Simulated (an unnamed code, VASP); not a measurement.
**Two plane-wave programs on Zr3Sb4**

```xyz
7
Lattice="4.6122 0.0000 0.0000 0.0000 4.6122 0.0000 0.0000 0.0000 10.6893" Properties=species:S:1:pos:R:3 pbc="T T T"
Zr    0.0000    0.0000    8.9063
Zr    2.3061    2.3061    5.3446
Zr    0.0000    0.0000    1.7829
Sb    2.3061    0.0000    6.9776
Sb    0.0000    2.3061    3.7117
Sb    2.3061    0.0000    0.0759
Sb    0.0000    2.3061   10.6134
```

Change from the starting cell: ordered vacancies on the cation sites of zinc blende (P-4m2, No. 115).

Alike in both runs: task relaxation of cell and atoms; functional PBE; k mesh 8 × 8 × 4; occupations gaussian, width 0.1 eV; no spin polarisation.

|  | VASP | unnamed code |
| --- | --- | --- |
| version | VASP 6.6.1 | unnamed code |
| potentials or method | VASP PAW PBE potentials, release 64 (Zr_sv, Sb) | scalar-relativistic, plane waves, PAW |
| plane-wave cutoff (eV) | 600 | 420 |
| valence electrons in the cell | 56 | 96 |

|  | VASP | unnamed code | unnamed code less VASP |
| --- | --- | --- | --- |
| gap on the k mesh at the Fermi level, each at its own relaxed structure (eV) | none | none | - |
| relaxed volume (Å³/atom) | 32.50 | 32.50 | -0.001 |
| relaxed length of the cell vector where the two differ most in proportion (Å) | 10.644 | 10.642 | -0.0025 |

A gap of «none» marks a metal or a gap that the smearing closes. VASP's potentials hold 56 valence electrons a cell and the unnamed code's 96, so a difference there can come from the potentials and not from the codes.

Spin-orbit coupling is off throughout.

Time and hardware:

- unnamed code: 8.5 min of wall time on 1 thread of an Intel Xeon at 2.5 GHz (Skylake/Cascade Lake), started by `dft run input.yaml --threads 1 --pin off --max-ram 2560MiB --backend cpu --events-out ev --progress --plain --runs-dir out`.

Each time is that of a single run on a host shared with other jobs, which can slow it. The unnamed code's time covers its whole relaxation, of 5 steps. The unnamed code was a development build.
